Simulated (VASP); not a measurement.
Here is a VASP 6.6.1 calculation.

The input INCAR:

```
PREC     = Accurate       # precision mode
ENCUT    = 500            # plane-wave cutoff, eV
EDIFF    = 1E-7           # SCF threshold, eV
ISMEAR   = 1              # smearing method
SIGMA    = 0.05           # smearing width, eV
LREAL    = F              # projectors in reciprocal space
LASPH    = T              # aspherical terms in the spheres
NELM     = 120            # most SCF steps
ALGO     = Normal         # electronic algorithm
ISIF     = 3              # what is computed and relaxed
LWAVE    = F              # write WAVECAR
LCHARG   = F              # write CHGCAR
GGA      = PE             # functional
IBRION   = 2              # ionic algorithm
NSW      = 80             # ionic steps
EDIFFG   = -0.01          # ionic threshold
GGA_COMPAT= F            
NELMIN   = 4
```

Contents of KPOINTS:

```
regular mesh
0
Gamma
  4 4 4
```

File POSCAR:

```
K
1.0
    5.2839724875      0.0000000000      0.0000000000
    0.0000000000      5.2839724875      0.0000000000
    0.0000000000      0.0000000000      5.2839724875
K
2
Direct
    0.0000000000      0.0000000000      0.0000000000
    0.5000000000      0.5000000000      0.5000000000
```

Potentials or basis: VASP PAW PBE potentials, release 64 (K_sv).

Run with:

```console
$ cat potpaw_PBE.64/K_sv/POTCAR > POTCAR
$ mpirun -np 1 vasp_std > vasp.out
```

Question: Estimate the band gap on the k mesh.

Answer: Zero (bands 9 and 10 overlap by 2.16 eV).

Final structure:
```
CELL_PARAMETERS angstrom
5.28397 0.00000 0.00000
0.00000 5.28397 0.00000
0.00000 0.00000 5.28397
ATOMIC_POSITIONS crystal
K 0.00000 0.00000 0.00000
K 0.50000 0.50000 0.50000
```

Caveat: the relaxation stopped at its first step, so nothing moved.

The PBE cell relaxation behind this (2 atoms in its input) took 22 s on one MPI rank of Intel Xeon 8481C. The host was shared with other jobs, which can slow a run.
